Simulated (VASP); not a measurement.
# WS2 in VASP: single point with PBE0

Aim: the single point of WS2 with PBE0.

Everything below comes from runs of VASP 6.6.1. Logs are shortened: lines on timing, memory, paths and dates and some standing lists are left out, and cuts for length are marked.

**1. The cell of the first run**

The cell holds a slab with vacuum, 3 atoms: a = 3.184 Å, b = 3.184 Å, c = 16.951 Å, α = 90.00°, β = 90.00°, γ = 120.00°.

**2. Single point, PBE0**

The input, POSCAR:

```
WS2
1.0
    3.1835163552      0.0000000000      0.0000000000
   -1.5917581776      2.7570060369      0.0000000000
    0.0000000000      0.0000000000     16.9505778900
W S
1 2
Direct
    0.0000000000      0.0000000000      0.0000000000
    0.3333333333      0.6666666667      0.0920005100
    0.3333333333      0.6666666667      0.9079994900
```

The input, INCAR.step1:

```
SYSTEM = WS2
PREC     = Accurate       ! precision mode
ENCUT    = 520            ! plane-wave cutoff, eV
EDIFF    = 1E-5           ! SCF threshold, eV
ISMEAR   = -1             ! smearing method
SIGMA    = 0.05           ! smearing width, eV
LREAL    = .False.        ! projectors in reciprocal space
LASPH    = .True.         ! aspherical terms in the spheres
NELM     = 80             ! most SCF steps
ALGO     = Normal         ! electronic algorithm
ISIF     = 2              ! what is computed and relaxed
LWAVE    = .True.         ! write WAVECAR
LCHARG   = .False.        ! write CHGCAR
NBANDS   = 20             ! bands
GGA      = PE             ! functional
```

The input, INCAR.step2:

```
SYSTEM = WS2
PREC     = Accurate       ! precision mode
ENCUT    = 520            ! plane-wave cutoff, eV
EDIFF    = 1E-6           ! SCF threshold, eV
ISMEAR   = -1             ! smearing method
SIGMA    = 0.05           ! smearing width, eV
LREAL    = .False.        ! projectors in reciprocal space
LASPH    = .True.         ! aspherical terms in the spheres
NELM     = 80             ! most SCF steps
ALGO     = Normal         ! electronic algorithm
ISIF     = 2              ! what is computed and relaxed
LWAVE    = .False.        ! write WAVECAR
LCHARG   = .False.        ! write CHGCAR
GGA      = PE             ! functional
LHFCALC  = .True.         ! exact exchange
AEXX     = 0.25           ! exact-exchange fraction
PRECFOCK = Normal       
NBANDS   = 20             ! bands
ISTART   = 1
```

The input, KPOINTS:

```
regular mesh
0
Gamma
  5 5 1
  0 0 0
```

Potentials or basis: VASP PAW PBE potentials, release 64 (W_sv, S).

On the command line:

```sh
cat potpaw_PBE.64/W_sv/POTCAR potpaw_PBE.64/S/POTCAR > POTCAR
cp INCAR.step1 INCAR
mpirun -np 1 vasp_std > vasp.out
cp INCAR.step2 INCAR
mpirun -np 1 vasp_std > vasp.out
```

OUTCAR:

```text
SYSTEM = WS2
   PREC = Accurate
   ENCUT = 520
   EDIFF = 1E-6
   ISMEAR = -1
   LREAL = .False.
   LASPH = .True.
   NELM = 80
   ISIF = 2
   GGA = PE
   LHFCALC = .True.
   AEXX = 0.25
   PRECFOCK = Normal
   ISTART = 1

 ion  position               nearest neighbor table
   1  0.000  0.000  0.000-   2 2.41   3 2.41   2 2.41   3 2.41   2 2.41   3 2.41
   2  0.333  0.667  0.092-   1 2.41   1 2.41   1 2.41
   3  0.333  0.667  0.908-   1 2.41   1 2.41   1 2.41

  LATTYP: Found a hexagonal cell.
 ALAT       =     3.1835163552
 C/A-ratio  =     5.3244827413

  Lattice vectors:

 A1 = (   3.1835163552,   0.0000000000,   0.0000000000)
 A2 = (  -1.5917581776,   2.7570060369,   0.0000000000)
 A3 = (   0.0000000000,   0.0000000000,  16.9505778900)

Analysis of symmetry for initial positions (statically):
=====================================================================
 Subroutine PRICEL returns:
 Original cell was already a primitive cell.

 Routine SETGRP: Setting up the symmetry group for a
 hexagonal supercell.

 Subroutine GETGRP returns: Found 12 space group operations
 (whereof 12 operations were pure point group operations)
 out of a pool of 24 trial point group operations.

The static configuration has the point symmetry D_3h.

Analysis of symmetry for dynamics (positions and initial velocities):
=====================================================================
 Subroutine PRICEL returns:
 Original cell was already a primitive cell.

 Routine SETGRP: Setting up the symmetry group for a
 hexagonal supercell.

 Subroutine GETGRP returns: Found 12 space group operations
 (whereof 12 operations were pure point group operations)
 out of a pool of 24 trial point group operations.

The dynamic configuration has the point symmetry D_3h.

 Subroutine INISYM returns: Found 12 space group operations
 (whereof 12 operations are pure point group operations),
 and found     1 'primitive' translations

----------------------------------------------------------------------------------------

                                     Primitive cell

  volume of cell :     148.7748

  direct lattice vectors                    reciprocal lattice vectors
     3.183516355  0.000000000  0.000000000     0.314118066  0.181356150  0.000000000
    -1.591758178  2.757006037  0.000000000     0.000000000  0.362712300  0.000000000
     0.000000000  0.000000000 16.950577890     0.000000000  0.000000000  0.058995039

  length of vectors
     3.183516355  3.183516355 16.950577890     0.362712300  0.362712300  0.058995039

  position of ions in fractional coordinates (direct lattice)
     0.000000000  0.000000000  0.000000000
     0.333333333  0.666666667  0.092000510
     0.333333333  0.666666667  0.907999490

  ion indices of the primitive-cell ions
   primitive index   ion index
                 1           1
                 2           2
                 3           3

----------------------------------------------------------------------------------------

 KPOINTS: regular mesh

Automatic generation of k-mesh.
 Grid dimensions read from file:
 generate k-points for:    5    5    1

 Generating k-lattice:

  Cartesian coordinates                     Fractional coordinates (reciprocal lattice)
     0.062823613  0.036271230  0.000000000     0.200000000 -0.000000000  0.000000000
     0.000000000  0.072542460  0.000000000     0.000000000  0.200000000  0.000000000
     0.000000000  0.000000000  0.058995039     0.000000000  0.000000000  1.000000000

  Length of vectors
     0.072542460  0.072542460  0.058995039

  Shift w.r.t. Gamma in fractional coordinates (k-lattice)
     0.000000000  0.000000000  0.000000000

 Subroutine IBZKPT returns following result:
 ===========================================

 Found      5 irreducible k-points:

 Following reciprocal coordinates:
            Coordinates               Weight
  0.000000  0.000000  0.000000      1.000000
  0.200000  0.000000  0.000000      6.000000
  0.400000 -0.000000  0.000000      6.000000
  0.200000  0.200000  0.000000      6.000000
  0.400000  0.200000  0.000000      6.000000
   k-points           NKPTS =      5   k-points in BZ     NKDIM =     25   number of bands    NBANDS=     20
   number of dos      NEDOS =    301   number of ions     NIONS =      3
   total plane-waves  NPLWV =  72576
   dimension x,y,z NGX =    24 NGY =   24 NGZ =  126
   dimension x,y,z NGXF=    48 NGYF=   48 NGZF=  252
   ions per type =               1   2
   NGX,Y,Z   is equivalent  to a cutoff of  12.53, 12.53, 12.36 a.u.
   NGXF,Y,Z  is equivalent  to a cutoff of  25.07, 25.07, 24.72 a.u.
 SYSTEM =  WS2
   PREC   = accura    normal or accurate (medium, high low for compatibility)
   ISTART =      1    job   : 0-new  1-cont  2-samecut
   ICHARG =      0    charge: 1-file 2-atom 10-const
   ISPIN  =      1    spin polarized calculation?
   LNONCOLLINEAR =      F non collinear calculations
   LSORBIT =      F    spin-orbit coupling
   LASPH  =      T    aspherical Exc in radial PAW
   ENCUT  =  520.0 eV  38.22 Ry    6.18 a.u.   5.92  5.92 31.52*2*pi/ulx,y,z
   NELM   =     80;   NELMIN=  2; NELMDL=  0     # of ELM steps
   EDIFF  = 0.1E-05   stopping-criterion for ELM
   LREAL  =      F    real-space projection
   EDIFFG = 0.1E-04   stopping-criterion for IOM
   NSW    =      0    number of steps for IOM
   IBRION =     -1    ionic relax: 0-MD 1-quasi-New 2-CG
   NFREE  =      0    steps in history (QN), initial steepest desc. (CG)
   ISIF   =      2    stress and relaxation
   ISYM   =      3    0-nonsym 1-usesym 2-fastsym
   POTIM  = 0.5000    time-step for ionic-motion
   TEBEG  =    0.0;   TEEND  =   0.0 temperature during run
   PSTRESS=    0.0 pullay stress
   NELECT =      26.0000    total number of electrons
   NUPDOWN=      -1.0000    fix difference up-down
   EMIN   =  10.00;   EMAX   =-10.00  energy-range for DOS
   EFERMI =   0.00;   METHOD = LEGACY
   ISMEAR =    -1;   SIGMA  =   0.05  broadening in eV -4-tet -1-fermi 0-gaus
   EFERMI_NEDOS =   21; number of points for ismear=-14 and -15
   IALGO  =     38    algorithm
   IMIX   =      1    mixing-type and parameters
     AMIX     =   0.40;   BMIX     =  1.00
     AMIX_MAG =   1.60;   BMIX_MAG =  1.00
  volume/ion in A,a.u.               =      49.59       334.66
  Fermi-wavevector in a.u.,A,eV,Ry     =   0.915285  1.729637 11.398226  0.837746
  Thomas-Fermi vector in A             =   2.040009
   LORBIT       =      0    0 simple, 1 ext, 2 COOP (PROOUT), +10 PAW based schemes
   GGA     = PE    functional components
   LHFCALC =     T    Hartree Fock is set to
   PRECFOCK=normal    Normal, Fast or Accurate (Low or Medium for compatibility)
   ENCUT4O =  -1.0   cutoff for four orbital integrals eV
   NKREDX  =     1    reduce k-point grid by
   NKREDY  =     1    reduce k-point grid by
   NKREDZ  =     1    reduce k-point grid by
   AEXX    =    0.2500 exact exchange contribution
   HFSCREEN=    0.0000 screening length (either q_TF or 0.3 A-1)
   HFSCREENC=   0.0000 screening length for correlation (either q_TF or 0.3 A-1)
   ENCUTFOCK=  -1.0 apply spherical cutoff to Coloumb kernel
   IVDW    =     0    specifies the selected vdW correction
   LEPSILON=     F    determine dielectric tensor
   LRPA    =     F    only Hartree local field effects (RPA)
 non-spin polarized calculation
  energy-cutoff  :      520.00
  volume of cell :      148.77
 maximum number of plane-waves:      4030
 NGX is ok and might be reduce to    24

 number of electron      25.9999999 magnetization

 Free energy of the ion-electron system (eV)
  ---------------------------------------------------
  ext. energy  EPLUGINS =         0.00000000
  ---------------------------------------------------
  free energy    TOTEN  =       -30.39990049 eV

  energy without entropy =      -30.39990049  energy(sigma->0) =      -30.39990049

 E-fermi :  -0.7366     XC(G=0):  -3.4995

 val. band max:       -2.0031226820   @ k =   0.0000   0.0000   0.0000
 cond. band min:       1.5217217698   @ k =   0.2000   0.2000   0.0000
 fundamental gap:      3.5248444518
 Fermi energy:        -0.7366436716

 k-point     1 :       0.0000    0.0000    0.0000
  band No.  band energies     occupation
      1     -80.0716      2.00000
      2     -42.8483      2.00000
      3     -42.6630      2.00000
      4     -42.6630      2.00000
      5     -18.4745      2.00000
      6     -16.6475      2.00000
[... 12 lines left out ...]
     19       4.6899      0.00000
     20       4.9589      0.00000

 k-point     2 :       0.2000    0.0000    0.0000
  band No.  band energies     occupation
      1     -80.0640      2.00000
      2     -42.8225      2.00000
      3     -42.8085      2.00000
      4     -42.6970      2.00000
      5     -17.7916      2.00000
      6     -16.4064      2.00000
[... 12 lines left out ...]
     19       5.4708      0.00000
     20       6.3561      0.00000

 k-point     3 :       0.4000   -0.0000    0.0000
  band No.  band energies     occupation
      1     -80.0518      2.00000
      2     -43.0378      2.00000
      3     -42.7794      2.00000
      4     -42.7518      2.00000
      5     -16.4319      2.00000
      6     -15.9458      2.00000
[... 12 lines left out ...]
     19       7.0461      0.00000
     20       7.0532      0.00000

 k-point     4 :       0.2000    0.2000    0.0000
  band No.  band energies     occupation
      1     -80.0542      2.00000
      2     -42.9573      2.00000
      3     -42.7880      2.00000
      4     -42.7791      2.00000
      5     -16.7367      2.00000
      6     -16.0319      2.00000
[... 12 lines left out ...]
     19       6.8889      0.00000
     20       7.5066      0.00000

 k-point     5 :       0.4000    0.2000    0.0000
  band No.  band energies     occupation
      1     -80.0481      2.00000
      2     -43.0273      2.00000
      3     -42.8503      2.00000
      4     -42.7664      2.00000
      5     -15.9330      2.00000
      6     -15.7447      2.00000
[... 12 lines left out ...]
     19       8.0805      0.00000
     20       8.8243      0.00000

------------------------ aborting loop because EDIFF is reached ----------------------------------------

  FORCE on cell =-STRESS in cart. coord.  units (eV):
  Direction    XX          YY          ZZ          XY          YZ          ZX
  --------------------------------------------------------------------------------------
  -------------------------------------------------------------------------------------
  Total       -1.2811865     -1.2811865     -0.9141066      0.0000000      0.0000000      0.0000000
  in kB      -13.7972844    -13.7972844     -9.8441479      0.0000000      0.0000000      0.0000000
  external PRESSURE =     -12.4795722 kB  Pullay stress =       0.0000000 kB

 VOLUME and BASIS-vectors are now :
 -----------------------------------------------------------------------------
  energy-cutoff  :      520.00
  volume of cell :      148.77
      direct lattice vectors                 reciprocal lattice vectors
     3.183516355  0.000000000  0.000000000     0.314118066  0.181356150  0.000000000
    -1.591758178  2.757006037  0.000000000     0.000000000  0.362712300  0.000000000
     0.000000000  0.000000000 16.950577890     0.000000000  0.000000000  0.058995039

 POSITION                                       TOTAL-FORCE (eV/Angst)
 -----------------------------------------------------------------------------------
      0.00000      0.00000      0.00000        -0.000000      0.000000      0.000000
     -0.00000      1.83800      1.55946         0.000000     -0.000000     -0.265446
     -0.00000      1.83800     15.39112         0.000000      0.000000      0.265446
 -----------------------------------------------------------------------------------
    total drift:                               -0.000007      0.000004     -0.000000

  FREE ENERGIE OF THE ION-ELECTRON SYSTEM (eV)
  ---------------------------------------------------
  free  energy   TOTEN  =       -30.3999004942 eV

  energy  without entropy=      -30.3999004942  energy(sigma->0) =      -30.39990049
```

Run time: 6.7 min. Hardware: 1 thread of AMD EPYC 7R13 (Zen 3), shared host; peak memory 0.23 GiB.

What came out:

* Free energy: -30.3999 eV
* Largest force: 0.265 eV/Å
* Band gap on the k mesh: 3.52 eV (least direct gap 4.05 eV)

Forces on the atoms (eV/Å):
```
W    0.000  0.000  0.000
S    0.000  0.000 -0.265
S    0.000  0.000  0.265
```

Caveat: the k points lie up to 0.46 Å⁻¹ apart; there is no dipole correction, which matters where the two faces differ; the PAW data sets were made with another functional, which shifts forces and pressure a little; spin-orbit coupling is left out, which moves the levels of the heavy elements.
